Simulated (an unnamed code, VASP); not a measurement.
**Ti: VASP beside the unnamed code**

```xyz
3
Lattice="4.5791 0.0000 0.0000 -2.2895 3.9656 0.0000 0.0000 0.0000 2.8318" Properties=species:S:1:pos:R:3 pbc="T T T"
Ti    0.0000    0.0000    0.0000
Ti    0.0000    2.6437    1.4159
Ti    2.2895    1.3219    1.4159
```

Alike in both runs: task single point; functional revPBE; k mesh 12 × 12 × 14; occupations gaussian, width 0.15 eV; no spin polarisation.

```csv
,VASP,unnamed code
version,VASP 6.6.1,unnamed code
potentials or method,"VASP PAW PBE potentials, release 64 (Ti_sv)","scalar-relativistic, plane waves, PAW"
plane-wave cutoff (eV),500,600
valence electrons in the cell,36,36
```

|  | VASP | unnamed code | unnamed code less VASP |
| --- | --- | --- | --- |
| gap on the k mesh at the Fermi level (eV) | none | none | - |
| pressure (GPa) | 2.1 | 2.3 | +0.20 |
| traceless stress, the component that is largest in VASP (GPa) | -0.07 | -0.07 | -0.006 |

VASP's potentials were made for PBE, not for revPBE. A gap of «none» marks a metal or a gap that the smearing closes. The functional is the same, so the differences come from potentials, cutoffs and numerics.

Run times:

|  | VASP | unnamed code |
| --- | --- | --- |
| wall time | not given | 16 s |
| run on | 1 core | 2 threads |
| processor | Intel Xeon 8259CL | Arm Neoverse N1 |
| launch command | `mpirun -np 1 vasp_std > vasp.out` | `dft run input.yaml --threads 2 --pin off --max-ram 4096MiB --backend cpu --events-out ev --progress --plain --runs-dir out` |

Each run was timed once on a host shared with other jobs, which can slow it. A run may also have computed things that aren't shown. The unnamed code was a development build.
